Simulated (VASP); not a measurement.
Crystal: Sr2TeS.

```
CELL_PARAMETERS angstrom
4.53336 0.00000 0.00000
0.00000 4.53336 0.00000
0.00000 0.00000 6.41372
ATOMIC_POSITIONS crystal
S 0.00000 0.00000 0.00000
Sr 0.00000 0.00000 0.50000
Sr 0.50000 0.50000 0.00000
Te 0.50000 0.50000 0.50000
```

Base run:

```yaml
Program: VASP 6.6.1
Functional: PBE
Potentials_or_basis: VASP PAW PBE potentials, release 64 (S, Sr_sv, Te)
Cutoff: 500 eV
k_mesh: 8 × 8 × 6
Occupations: gaussian, width 0.01 eV
Spin: no spin polarisation
```

Its results: band gap on the k mesh 1.94 eV; pressure 0.4 GPa.

Task: After a change of settings the same cell gave: band gap on the k mesh 1.84 eV; pressure -1.3 GPa. Which change was it?
A. functional from PBE to PBEsol; k mesh from 8 × 8 × 6 to 4 × 4 × 2
B. functional from PBE to LDA; potentials or basis from VASP PAW PBE potentials, release 64 (S, Sr_sv, Te) to VASP PAW LDA potentials, release 64 (S, Sr_sv, Te)
C. functional from PBE to r2SCAN; cutoff from 500 eV to 550 eV; k mesh from 8 × 8 × 6 to 6 × 6 × 4
D. k mesh from 8 × 8 × 6 to 6 × 6 × 4

Result: A.

Caveats: some runs use coarse meshes; spin-orbit coupling is left out, which moves the levels of the heavy elements; the PAW data sets were made with another functional, which shifts forces and pressure a little (at least some runs).

Wall times with 4 atoms in the input: PBEsol single point, 66 s; PBE single point (2 runs), 2.4 to 4.5 min each; LDA single point, 4.3 min; r2SCAN single point, 9.3 min. They ran on one MPI rank of Intel Xeon 8259CL. Launch command: `mpirun -np 1 vasp_std > vasp.out`. Each time covers all that its run computed. The hosts were shared with other jobs, which can slow a run.
